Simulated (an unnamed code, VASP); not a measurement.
One calculation of BAs, two programs

```
CELL_PARAMETERS angstrom
3.34344 0.00000 0.00000
-1.67172 2.89551 0.00000
0.00000 0.00000 21.32000
ATOMIC_POSITIONS crystal
B 0.00000 0.00000 0.64846
As 0.33333 0.66667 0.64667
```

Alike in both runs: task single point; functional PBE; dispersion D3(BJ); k mesh 12 × 12 × 1; occupations gaussian, width 0.04 eV; no spin polarisation.

|  | VASP | unnamed code |
| --- | --- | --- |
| version | VASP 6.6.1 | unnamed code |
| potentials or method | VASP PAW PBE potentials, release 64 (B, As), cutoff 420 eV | scalar-relativistic, plane waves, PAW |
| valence electrons in the cell | 8 | 18 |

```tsv
	VASP	unnamed code	unnamed code less VASP
gap on the k mesh at the Fermi level (eV)	0.73	0.74	+0.011
least direct gap on the mesh (eV)	0.73	0.74	+0.011
rms of the force components (eV/Å)	0.022	0.024	+0.0017
```

Atom by atom the forces differ by 0.002 eV/Å (rms over components). VASP's potentials hold 8 valence electrons a cell and the unnamed code's 18, so a difference there can come from the potentials and not from the codes. The unnamed code's warnings: xc potential rough in thin density.

Time and hardware:

- unnamed code: 3.6 s of wall time on 2 threads of an Arm Neoverse V2, started by `dft run input.yaml --threads 2 --pin off --max-ram 5120MiB --backend cpu --events-out ev --progress --plain --runs-dir out`.

Each run was timed once on a host shared with other jobs, which can slow it. A run may also have computed things that aren't shown. The unnamed code was a development build. These times show the scale of the cost.
